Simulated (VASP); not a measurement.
# Si (Fd-3m) in VASP: single point with PBE

Aim: the single point of Si with PBE.

Program: VASP 6.6.1. These are calculated values, not measurements. Logs are shortened: lines on timing, memory, paths and dates and some standing lists are left out, and cuts for length are marked.

## 1. The cell of the first run

The structure is cubic, space group Fd-3m (No. 227). Conventional cell: a = 5.470 Å, b = 5.470 Å, c = 5.470 Å, α = 90.00°, β = 90.00°, γ = 90.00°. Si (site symmetry -43m) has 4 Si at 2.37 Å within 3.1 Å.

## 2. Single point, PBE

The input, INCAR:

```
PREC = Accurate ; ENCUT = 500
EDIFF = 1E-6 ; ISMEAR = 0
SIGMA = 0.02 ; LREAL = F
LASPH = T ; NELM = 120
ALGO = Normal ; ISIF = 2
LWAVE = F ; LCHARG = F
GGA = PE ; NBANDS = 11
GGA_COMPAT = F
```

The input, KPOINTS:

```
Automatic mesh
0
Gamma
  8 8 8
```

The input, POSCAR:

```
Si
1.0
    0.0000000000      2.7348308306      2.7348308306
    2.7348308306      0.0000000000      2.7348308306
    2.7348308306      2.7348308306      0.0000000000
Si
2
Direct
    0.0000000000      0.0000000000      0.0000000000
    0.2500000000      0.2500000000      0.2500000000
```

Potentials or basis: VASP PAW PBE potentials, release 64 (Si).

The run is started by

```console
cat potpaw_PBE.64/Si/POTCAR > POTCAR
mpirun -np 1 vasp_std > vasp.out
```

OUTCAR:

```text
PREC = Accurate
   ENCUT = 500
   EDIFF = 1E-6
   ISMEAR = 0
   LREAL = F
   LASPH = T
   NELM = 120
   ISIF = 2
   GGA = PE

 ion  position               nearest neighbor table
   1  0.000  0.000  0.000-   2 2.37   2 2.37   2 2.37   2 2.37
   2  0.250  0.250  0.250-   1 2.37   1 2.37   1 2.37   1 2.37

  LATTYP: Found a face centered cubic cell.
 ALAT       =     5.4696616612

  Lattice vectors:

 A1 = (   0.0000000000,   2.7348308306,   2.7348308306)
 A2 = (   2.7348308306,   0.0000000000,   2.7348308306)
 A3 = (   2.7348308306,   2.7348308306,   0.0000000000)

Analysis of symmetry for initial positions (statically):
=====================================================================
 Subroutine PRICEL returns:
 Original cell was already a primitive cell.

 Routine SETGRP: Setting up the symmetry group for a
 face centered cubic supercell.

 Subroutine GETGRP returns: Found 48 space group operations
 (whereof 24 operations were pure point group operations)
 out of a pool of 48 trial point group operations.

The static configuration has the point symmetry T_d .
 The point group associated with its full space group is O_h .

Analysis of symmetry for dynamics (positions and initial velocities):
=====================================================================
 Subroutine PRICEL returns:
 Original cell was already a primitive cell.

 Routine SETGRP: Setting up the symmetry group for a
 face centered cubic supercell.

 Subroutine GETGRP returns: Found 48 space group operations
 (whereof 24 operations were pure point group operations)
 out of a pool of 48 trial point group operations.

The dynamic configuration has the point symmetry T_d .
 The point group associated with its full space group is O_h .

 Subroutine INISYM returns: Found 48 space group operations
 (whereof 24 operations are pure point group operations),
 and found     1 'primitive' translations

----------------------------------------------------------------------------------------

                                     Primitive cell

  volume of cell :      40.9092

  direct lattice vectors                    reciprocal lattice vectors
     0.000000000  2.734830831  2.734830831    -0.182826665  0.182826665  0.182826665
     2.734830831  0.000000000  2.734830831     0.182826665 -0.182826665  0.182826665
     2.734830831  2.734830831  0.000000000     0.182826665  0.182826665 -0.182826665

  length of vectors
     3.867634851  3.867634851  3.867634851     0.316665073  0.316665073  0.316665073

  position of ions in fractional coordinates (direct lattice)
     0.000000000  0.000000000  0.000000000
     0.250000000  0.250000000  0.250000000

  ion indices of the primitive-cell ions
   primitive index   ion index
                 1           1
                 2           2

----------------------------------------------------------------------------------------

 KPOINTS: Automatic mesh

Automatic generation of k-mesh.
 Grid dimensions read from file:
 generate k-points for:    8    8    8

 Generating k-lattice:

  Cartesian coordinates                     Fractional coordinates (reciprocal lattice)
    -0.022853333  0.022853333  0.022853333     0.125000000  0.000000000  0.000000000
     0.022853333 -0.022853333  0.022853333     0.000000000  0.125000000  0.000000000
     0.022853333  0.022853333 -0.022853333     0.000000000  0.000000000  0.125000000

  Length of vectors
     0.039583134  0.039583134  0.039583134

  Shift w.r.t. Gamma in fractional coordinates (k-lattice)
     0.000000000  0.000000000  0.000000000

 Subroutine IBZKPT returns following result:
 ===========================================

 Found     29 irreducible k-points:

 Following reciprocal coordinates:
            Coordinates               Weight
  0.000000  0.000000  0.000000      1.000000
  0.125000  0.000000  0.000000      8.000000
  0.250000  0.000000  0.000000      8.000000
  0.375000  0.000000  0.000000      8.000000
  0.500000  0.000000  0.000000      4.000000
  0.125000  0.125000  0.000000      6.000000
[... 16 lines left out ...]
  0.500000  0.250000  0.125000     48.000000
 -0.375000  0.250000  0.125000     24.000000
 [... further k-points ...]
   k-points           NKPTS =     29   k-points in BZ     NKDIM =     29   number of bands    NBANDS=     11
   number of dos      NEDOS =    301   number of ions     NIONS =      2
   total plane-waves  NPLWV =  21952
   dimension x,y,z NGX =    28 NGY =   28 NGZ =   28
   dimension x,y,z NGXF=    56 NGYF=   56 NGZF=   56
   ions per type =               2
   NGX,Y,Z   is equivalent  to a cutoff of  12.04, 12.04, 12.04 a.u.
   NGXF,Y,Z  is equivalent  to a cutoff of  24.07, 24.07, 24.07 a.u.
 SYSTEM =  unknown system
   PREC   = accura    normal or accurate (medium, high low for compatibility)
   ISTART =      0    job   : 0-new  1-cont  2-samecut
   ICHARG =      2    charge: 1-file 2-atom 10-const
   ISPIN  =      1    spin polarized calculation?
   LNONCOLLINEAR =      F non collinear calculations
   LSORBIT =      F    spin-orbit coupling
   LASPH  =      T    aspherical Exc in radial PAW
   ENCUT  =  500.0 eV  36.75 Ry    6.06 a.u.   7.05  7.05  7.05*2*pi/ulx,y,z
   NELM   =    120;   NELMIN=  2; NELMDL= -5     # of ELM steps
   EDIFF  = 0.1E-05   stopping-criterion for ELM
   LREAL  =      F    real-space projection
   EDIFFG = 0.1E-04   stopping-criterion for IOM
   NSW    =      0    number of steps for IOM
   IBRION =     -1    ionic relax: 0-MD 1-quasi-New 2-CG
   NFREE  =      0    steps in history (QN), initial steepest desc. (CG)
   ISIF   =      2    stress and relaxation
   ISYM   =      2    0-nonsym 1-usesym 2-fastsym
   POTIM  = 0.5000    time-step for ionic-motion
   TEBEG  =    0.0;   TEEND  =   0.0 temperature during run
   PSTRESS=    0.0 pullay stress
   NELECT =       8.0000    total number of electrons
   NUPDOWN=      -1.0000    fix difference up-down
   EMIN   =  10.00;   EMAX   =-10.00  energy-range for DOS
   EFERMI =   0.00;   METHOD = LEGACY
   ISMEAR =     0;   SIGMA  =   0.02  broadening in eV -4-tet -1-fermi 0-gaus
   EFERMI_NEDOS =   21; number of points for ismear=-14 and -15
   IALGO  =     38    algorithm
   IMIX   =      4    mixing-type and parameters
     AMIX     =   0.40;   BMIX     =  1.00
     AMIX_MAG =   1.60;   BMIX_MAG =  1.00
  volume/ion in A,a.u.               =      20.45       138.03
  Fermi-wavevector in a.u.,A,eV,Ry     =   0.950235  1.795684 12.285334  0.902947
  Thomas-Fermi vector in A             =   2.078593
   LORBIT       =      0    0 simple, 1 ext, 2 COOP (PROOUT), +10 PAW based schemes
   GGA     = PE    functional components
   LHFCALC =     F    Hartree Fock is set to
   AEXX    =    0.0000 exact exchange contribution
   IVDW    =     0    specifies the selected vdW correction
   LEPSILON=     F    determine dielectric tensor
   LRPA    =     F    only Hartree local field effects (RPA)
 non-spin polarized calculation
 Gauss-broadening in eV      SIGMA  =   0.02
  energy-cutoff  :      500.00
  volume of cell :       40.91
 maximum number of plane-waves:      1056
   NGX = 15   NGY = 15   NGZ = 15

 number of electron       8.0000000 magnetization

 Free energy of the ion-electron system (eV)
  ---------------------------------------------------
  ext. energy  EPLUGINS =         0.00000000
  ---------------------------------------------------
  free energy    TOTEN  =       -10.84606678 eV

  energy without entropy =      -10.84606678  energy(sigma->0) =      -10.84606678

 E-fermi :   5.7234     XC(G=0):  -9.3246

 val. band max:        5.6122497755   @ k =   0.0000   0.0000   0.0000
 cond. band min:       6.2630464916   @ k =   0.3750   0.3750   0.0000
 fundamental gap:      0.6507967161
 Fermi energy:         5.7233809843

 k-point     1 :       0.0000    0.0000    0.0000
  band No.  band energies     occupation
      1      -6.1992      2.00000
      2       5.6122      2.00000
      3       5.6122      2.00000
      4       5.6122      2.00000
      5       8.1685      0.00000
      6       8.1685      0.00000
      7       8.1685      0.00000
      8       8.7403      0.00000
      9      13.3206      0.00000
     10      13.3206      0.00000
     11      13.4873      0.00000

 k-point     2 :       0.1250    0.0000    0.0000
  band No.  band energies     occupation
      1      -5.9988      2.00000
      2       4.0216      2.00000
      3       5.3300      2.00000
      4       5.3300      2.00000
      5       8.0536      0.00000
      6       8.5838      0.00000
      7       8.5838      0.00000
      8      10.1407      0.00000
      9      12.8479      0.00000
     10      12.8479      0.00000
     11      14.2628      0.00000

 k-point     3 :       0.2500    0.0000    0.0000
  band No.  band energies     occupation
      1      -5.4147      2.00000
      2       1.7268      2.00000
      3       4.8675      2.00000
      4       4.8675      2.00000
      5       7.5697      0.00000
      6       9.1016      0.00000
      7       9.1016      0.00000
      8      12.3592      0.00000
      9      12.7988      0.00000
     10      12.7988      0.00000
     11      14.5400      0.00000
[... 267 lines left out ...]
 k-point    23 :       0.5000    0.2500    0.1250
  band No.  band energies     occupation
      1      -4.0258      2.00000
      2      -0.1744      2.00000
      3       2.3575      2.00000
      4       3.7255      2.00000
      5       8.4761      0.00000
      6       9.1413      0.00000
      7      10.5889      0.00000
      8      11.4892      0.00000
      9      14.5410      0.00000
     10      15.2367      0.00000
     11      17.5124      0.00000

 k-point    24 :      -0.3750    0.2500    0.1250
  band No.  band energies     occupation
      1      -3.3920      2.00000
      2      -1.0934      2.00000
      3       2.2261      2.00000
      4       3.5027      2.00000
      5       8.6349      0.00000
      6       8.7586      0.00000
      7      11.4576      0.00000
      8      12.6772      0.00000
      9      12.9174      0.00000
     10      16.1184      0.00000
     11      17.1623      0.00000

 [... further k-points ...]

------------------------ aborting loop because EDIFF is reached ----------------------------------------

  FORCE on cell =-STRESS in cart. coord.  units (eV):
  Direction    XX          YY          ZZ          XY          YZ          ZX
  --------------------------------------------------------------------------------------
  -------------------------------------------------------------------------------------
  Total       -0.0112254     -0.0112254     -0.0112254     -0.0000000      0.0000000      0.0000000
  in kB       -0.4396352     -0.4396352     -0.4396352     -0.0000000      0.0000000      0.0000000
  external PRESSURE =      -0.4396352 kB  Pullay stress =       0.0000000 kB

 VOLUME and BASIS-vectors are now :
 -----------------------------------------------------------------------------
  energy-cutoff  :      500.00
  volume of cell :       40.91
      direct lattice vectors                 reciprocal lattice vectors
     0.000000000  2.734830831  2.734830831    -0.182826665  0.182826665  0.182826665
     2.734830831  0.000000000  2.734830831     0.182826665 -0.182826665  0.182826665
     2.734830831  2.734830831  0.000000000     0.182826665  0.182826665 -0.182826665

 POSITION                                       TOTAL-FORCE (eV/Angst)
 -----------------------------------------------------------------------------------
      0.00000      0.00000      0.00000        -0.000000     -0.000000     -0.000000
      1.36742      1.36742      1.36742         0.000000      0.000000      0.000000
 -----------------------------------------------------------------------------------
    total drift:                                0.000000      0.000000     -0.000000

  FREE ENERGIE OF THE ION-ELECTRON SYSTEM (eV)
  ---------------------------------------------------
  free  energy   TOTEN  =       -10.8460667770 eV

  energy  without entropy=      -10.8460667770  energy(sigma->0) =      -10.84606678
```

Run time: 9.1 s. Hardware: 1 thread of Intel Xeon 8481C, shared host; peak memory 0.15 GiB.

What came out:

| Item | Value |
| --- | --- |
| Free energy | -10.8461 eV |
| Pressure | 0.0 GPa |
| Band gap on the k mesh | 0.65 eV (least direct gap 2.56 eV) |
